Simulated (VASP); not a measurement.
# TiN (Fm-3m) in VASP: single point with PBE+U

Aim: the single point of TiN with PBE+U.

Everything below comes from runs of VASP 6.6.1. Logs are shortened: lines on timing, memory, paths and dates and some standing lists are left out, and cuts for length are marked.

### 1 The cell of the first run

Symmetry: Fm-3m, No. 225, cubic system. The conventional cell has a = 4.244 Å, b = 4.244 Å, c = 4.244 Å, α = 90.00°, β = 90.00°, γ = 90.00°. Ti (site symmetry m-3m) has 6 N at 2.12 Å within 2.8 Å. Within 2.8 Å of N (site symmetry m-3m) lie 6 Ti at 2.12 Å.

### 2 Single point, PBE+U, collinear spin

Input file INCAR:

```
SYSTEM = TiN
ALGO = Normal ; EDIFF = 1E-6
ENCUT = 600 ; GGA = PE
GGA_COMPAT = .FALSE. ; ISIF = 2
ISMEAR = -1 ; ISPIN = 2
LASPH = .TRUE. ; LCHARG = .FALSE.
LDAU = .TRUE. ; LDAUJ = 0 0
LDAUL = 2 -1 ; LDAUPRINT = 1
LDAUTYPE = 2 ; LDAUU = 4 0
LMAXMIX = 4 ; LORBIT = 11
LREAL = .FALSE. ; LWAVE = .FALSE.
MAGMOM = 1 0 ; NBANDS = 20
NELM = 200 ; PREC = Accurate
SIGMA = 0.1
```

Input file KPOINTS:

```
k-points
0
G
  9 9 9
  0 0 0
```

Input file POSCAR:

```
TiN
1.0
    0.0000000000      2.1220000000      2.1220000000
    2.1220000000      0.0000000000      2.1220000000
    2.1220000000      2.1220000000      0.0000000000
Ti N
1 1
Direct
    0.0000000000      0.0000000000      0.0000000000
    0.5000000000      0.5000000000      0.5000000000
```

Potentials or basis: VASP PAW PBE potentials, release 64 (Ti_sv, N).

On the command line:

```
$ cat potpaw_PBE.64/Ti_sv/POTCAR potpaw_PBE.64/N/POTCAR > POTCAR
$ mpirun -np 1 vasp_std > vasp.out
```

OUTCAR:

```text
SYSTEM = TiN
   EDIFF = 1E-6
   ENCUT = 600
   GGA = PE
   ISIF = 2
   ISMEAR = -1
   ISPIN = 2
   LASPH = .TRUE.
   LORBIT = 11
   LREAL = .FALSE.
   NELM = 200
   PREC = Accurate

 ion  position               nearest neighbor table
   1  0.000  0.000  0.000-   2 2.12   2 2.12   2 2.12   2 2.12   2 2.12   2 2.12
   2  0.500  0.500  0.500-   1 2.12   1 2.12   1 2.12   1 2.12   1 2.12   1 2.12

  LATTYP: Found a face centered cubic cell.
 ALAT       =     4.2440000000

  Lattice vectors:

 A1 = (   0.0000000000,   2.1220000000,   2.1220000000)
 A2 = (   2.1220000000,   0.0000000000,   2.1220000000)
 A3 = (   2.1220000000,   2.1220000000,   0.0000000000)

Analysis of symmetry for initial positions (statically):
=====================================================================
 Subroutine PRICEL returns:
 Original cell was already a primitive cell.

 Routine SETGRP: Setting up the symmetry group for a
 face centered cubic supercell.

 Subroutine GETGRP returns: Found 48 space group operations
 (whereof 48 operations were pure point group operations)
 out of a pool of 48 trial point group operations.

The static configuration has the point symmetry O_h .

Analysis of symmetry for dynamics (positions and initial velocities):
=====================================================================
 Subroutine PRICEL returns:
 Original cell was already a primitive cell.

 Routine SETGRP: Setting up the symmetry group for a
 face centered cubic supercell.

 Subroutine GETGRP returns: Found 48 space group operations
 (whereof 48 operations were pure point group operations)
 out of a pool of 48 trial point group operations.

The dynamic configuration has the point symmetry O_h .

Analysis of structural, dynamic, and magnetic symmetry:
=====================================================================
 Subroutine PRICEL returns:
 Original cell was already a primitive cell.

 Routine SETGRP: Setting up the symmetry group for a
 face centered cubic supercell.

 Subroutine GETGRP returns: Found 48 space group operations
 (whereof 48 operations were pure point group operations)
 out of a pool of 48 trial point group operations.

The overall configuration has the point symmetry O_h .

 Subroutine INISYM returns: Found 48 space group operations
 (whereof 48 operations are pure point group operations),
 and found     1 'primitive' translations

----------------------------------------------------------------------------------------

                                     Primitive cell

  volume of cell :      19.1102

  direct lattice vectors                    reciprocal lattice vectors
     0.000000000  2.122000000  2.122000000    -0.235626767  0.235626767  0.235626767
     2.122000000  0.000000000  2.122000000     0.235626767 -0.235626767  0.235626767
     2.122000000  2.122000000  0.000000000     0.235626767  0.235626767 -0.235626767

  length of vectors
     3.000961179  3.000961179  3.000961179     0.408117532  0.408117532  0.408117532

  position of ions in fractional coordinates (direct lattice)
     0.000000000  0.000000000  0.000000000
     0.500000000  0.500000000  0.500000000

  ion indices of the primitive-cell ions
   primitive index   ion index
                 1           1
                 2           2

----------------------------------------------------------------------------------------

 KPOINTS: k-points

Automatic generation of k-mesh.
[... 65 lines left out ...]
   NELM   =    200;   NELMIN=  2; NELMDL= -5     # of ELM steps
   EDIFF  = 0.1E-05   stopping-criterion for ELM
   LREAL  =      F    real-space projection
   EDIFFG = 0.1E-04   stopping-criterion for IOM
   NSW    =      0    number of steps for IOM
   IBRION =     -1    ionic relax: 0-MD 1-quasi-New 2-CG
   NFREE  =      0    steps in history (QN), initial steepest desc. (CG)
   ISIF   =      2    stress and relaxation
   ISYM   =      2    0-nonsym 1-usesym 2-fastsym
   POTIM  = 0.5000    time-step for ionic-motion
   TEBEG  =    0.0;   TEEND  =   0.0 temperature during run
   PSTRESS=    0.0 pullay stress
   NELECT =      17.0000    total number of electrons
   NUPDOWN=      -1.0000    fix difference up-down
   EMIN   =  10.00;   EMAX   =-10.00  energy-range for DOS
   EFERMI =   0.00;   METHOD = LEGACY
   ISMEAR =    -1;   SIGMA  =   0.10  broadening in eV -4-tet -1-fermi 0-gaus
   EFERMI_NEDOS =   21; number of points for ismear=-14 and -15
   IALGO  =     38    algorithm
   IMIX   =      4    mixing-type and parameters
     AMIX     =   0.40;   BMIX     =  1.00
     AMIX_MAG =   1.60;   BMIX_MAG =  1.00
  volume/ion in A,a.u.               =       9.56        64.48
  Fermi-wavevector in a.u.,A,eV,Ry     =   1.574475  2.975326 33.728454  2.478971
  Thomas-Fermi vector in A             =   2.675604
   LORBIT       =     11    0 simple, 1 ext, 2 COOP (PROOUT), +10 PAW based schemes
 LDA+U is selected, type is set to LDAUTYPE =  2
   angular momentum for each species LDAUL =     2   -1
   U (eV)           for each species LDAUU =   4.0  0.0
   J (eV)           for each species LDAUJ =   0.0  0.0
   GGA     = PE    functional components
   LHFCALC =     F    Hartree Fock is set to
   AEXX    =    0.0000 exact exchange contribution
   IVDW    =     0    specifies the selected vdW correction
   LEPSILON=     F    determine dielectric tensor
   LRPA    =     F    only Hartree local field effects (RPA)
 spin polarized calculation
  energy-cutoff  :      600.00
  volume of cell :       19.11
 maximum number of plane-waves:       650
   NGX = 11   NGY = 11   NGZ = 11

 number of electron      17.0000002 magnetization      -0.0000962

atom =   1  type =  1  l = 2

 onsite density matrix

spin component  1

  0.1814  0.0000  0.0000 -0.0000  0.0000
  0.0000  0.1814 -0.0000 -0.0000  0.0000
  0.0000 -0.0000  0.1945 -0.0000  0.0000
 -0.0000 -0.0000 -0.0000  0.1814 -0.0000
  0.0000  0.0000  0.0000 -0.0000  0.1945

spin component  2

  0.1814  0.0000  0.0000 -0.0000  0.0000
  0.0000  0.1814 -0.0000 -0.0000  0.0000
  0.0000 -0.0000  0.1944 -0.0000  0.0000
 -0.0000 -0.0000 -0.0000  0.1814 -0.0000
  0.0000  0.0000  0.0000 -0.0000  0.1944

 occupancies and eigenvectors

  o =  0.1814  v =  0.0000  0.0000  0.0000  0.0000  0.0000  0.0000 -0.1484  0.0000 -0.9889 -0.0000      0.0000  0.0000  0.0000  0.0000  0.0000  0.0000  0.0000  0.0000  0.0000  0.0000
  o =  0.1814  v =  0.0000  0.0000  0.0000  0.0000  0.0000  0.0000 -0.9889  0.0000  0.1484 -0.0000      0.0000  0.0000  0.0000  0.0000  0.0000  0.0000  0.0000  0.0000  0.0000  0.0000
  o =  0.1814  v =  0.0000  0.0000  0.0000  0.0000  0.0000  1.0000  0.0000  0.0000  0.0000  0.0000      0.0000  0.0000  0.0000  0.0000  0.0000  0.0000  0.0000  0.0000  0.0000  0.0000
  o =  0.1814  v =  0.0000 -0.1944  0.0000 -0.9809 -0.0000  0.0000  0.0000  0.0000  0.0000  0.0000      0.0000  0.0000  0.0000  0.0000  0.0000  0.0000  0.0000  0.0000  0.0000  0.0000
  o =  0.1814  v =  0.0000 -0.9809 -0.0000  0.1944 -0.0000  0.0000  0.0000  0.0000  0.0000  0.0000      0.0000  0.0000  0.0000  0.0000  0.0000  0.0000  0.0000  0.0000  0.0000  0.0000
  o =  0.1814  v =  1.0000  0.0000  0.0000  0.0000  0.0000  0.0000  0.0000  0.0000  0.0000  0.0000      0.0000  0.0000  0.0000  0.0000  0.0000  0.0000  0.0000  0.0000  0.0000  0.0000
  o =  0.1944  v =  0.0000  0.0000  0.0000  0.0000  0.0000  0.0000  0.0000  0.0546  0.0000 -0.9985      0.0000  0.0000  0.0000  0.0000  0.0000  0.0000  0.0000  0.0000  0.0000  0.0000
  o =  0.1944  v =  0.0000  0.0000  0.0000  0.0000  0.0000  0.0000  0.0000  0.9985  0.0000  0.0546      0.0000  0.0000  0.0000  0.0000  0.0000  0.0000  0.0000  0.0000  0.0000  0.0000
  o =  0.1945  v =  0.0000  0.0000  0.0407  0.0000 -0.9992  0.0000  0.0000  0.0000  0.0000  0.0000      0.0000  0.0000  0.0000  0.0000  0.0000  0.0000  0.0000  0.0000  0.0000  0.0000
  o =  0.1945  v =  0.0000 -0.0000  0.9992  0.0000  0.0407  0.0000  0.0000  0.0000  0.0000  0.0000      0.0000  0.0000  0.0000  0.0000  0.0000  0.0000  0.0000  0.0000  0.0000  0.0000

 number of electron      17.0000002 magnetization       0.0000555

 Free energy of the ion-electron system (eV)
  ---------------------------------------------------
  ext. energy  EPLUGINS =         0.00000000
  ---------------------------------------------------
  free energy    TOTEN  =       -16.54005332 eV

  energy without entropy =      -16.51559401  energy(sigma->0) =      -16.52782366

 E-fermi :  12.0365     XC(G=0): -13.0283

 val. band max:       11.9694511503   @ k =   0.1111   0.0000   0.0000
 cond. band min:      12.0903861514   @ k =   0.4444   0.2222   0.1111
 fundamental gap:      0.1209350011
 Fermi energy:        12.0364687218

 spin component 1

 k-point     1 :       0.0000    0.0000    0.0000
  band No.  band energies     occupation
      1     -46.9769      1.00000
      2     -22.9300      1.00000
      3     -22.9300      1.00000
      4     -22.9300      1.00000
      5      -5.4571      1.00000
      6       9.6809      1.00000
[... 1097 lines left out ...]
     19      37.5502      0.00000
     20      40.4274      0.00000

 [... further k-points ...]

------------------------ aborting loop because EDIFF is reached ----------------------------------------

  FORCE on cell =-STRESS in cart. coord.  units (eV):
  Direction    XX          YY          ZZ          XY          YZ          ZX
  --------------------------------------------------------------------------------------
  -------------------------------------------------------------------------------------
  Total        1.5745698      1.5745698      1.5745698      0.0000000     -0.0000000      0.0000000
  in kB      132.0098569    132.0098569    132.0098569      0.0000000     -0.0000000      0.0000000
  external PRESSURE =     132.0098569 kB  Pullay stress =       0.0000000 kB

 VOLUME and BASIS-vectors are now :
 -----------------------------------------------------------------------------
  energy-cutoff  :      600.00
  volume of cell :       19.11
      direct lattice vectors                 reciprocal lattice vectors
     0.000000000  2.122000000  2.122000000    -0.235626767  0.235626767  0.235626767
     2.122000000  0.000000000  2.122000000     0.235626767 -0.235626767  0.235626767
     2.122000000  2.122000000  0.000000000     0.235626767  0.235626767 -0.235626767

 POSITION                                       TOTAL-FORCE (eV/Angst)
 -----------------------------------------------------------------------------------
      0.00000      0.00000      0.00000         0.000000     -0.000000     -0.000000
      2.12200      2.12200      2.12200        -0.000000      0.000000      0.000000
 -----------------------------------------------------------------------------------
    total drift:                                0.000000     -0.000000     -0.000000

  FREE ENERGIE OF THE ION-ELECTRON SYSTEM (eV)
  ---------------------------------------------------
  free  energy   TOTEN  =       -16.5400533167 eV

  energy  without entropy=      -16.5155940080  energy(sigma->0) =      -16.52782366

 total charge

# of ion       s       p       d       tot
------------------------------------------
    1        2.194   6.244   1.838  10.276
    2        1.241   2.533   0.000   3.774
--------------------------------------------------
tot          3.435   8.777   1.838  14.050

 magnetization (x)

# of ion       s       p       d       tot
------------------------------------------
    1        0.000  -0.000  -0.000  -0.000
    2       -0.000  -0.000   0.000  -0.000
--------------------------------------------------
tot          0.000  -0.000  -0.000  -0.000
```

Run time: 31 s. Hardware: 1 thread of Intel Xeon 8481C, shared host; peak memory 0.16 GiB.

What came out:

* Free energy: -16.5401 eV
* Pressure: 13.2 GPa
* Net moment: 0.00 μB per cell
* Valence electrons inside the program's atomic spheres: Ti 10.28; N 3.77

Eigenvalues of the final occupation matrices:
```csv
site,spin,trace,eigenvalues
site 1 d,1,0.93,0.18 0.18 0.18 0.19 0.19
site 1 d,2,0.93,0.18 0.18 0.18 0.19 0.19
```

Caveat: the cell stands under pressure.
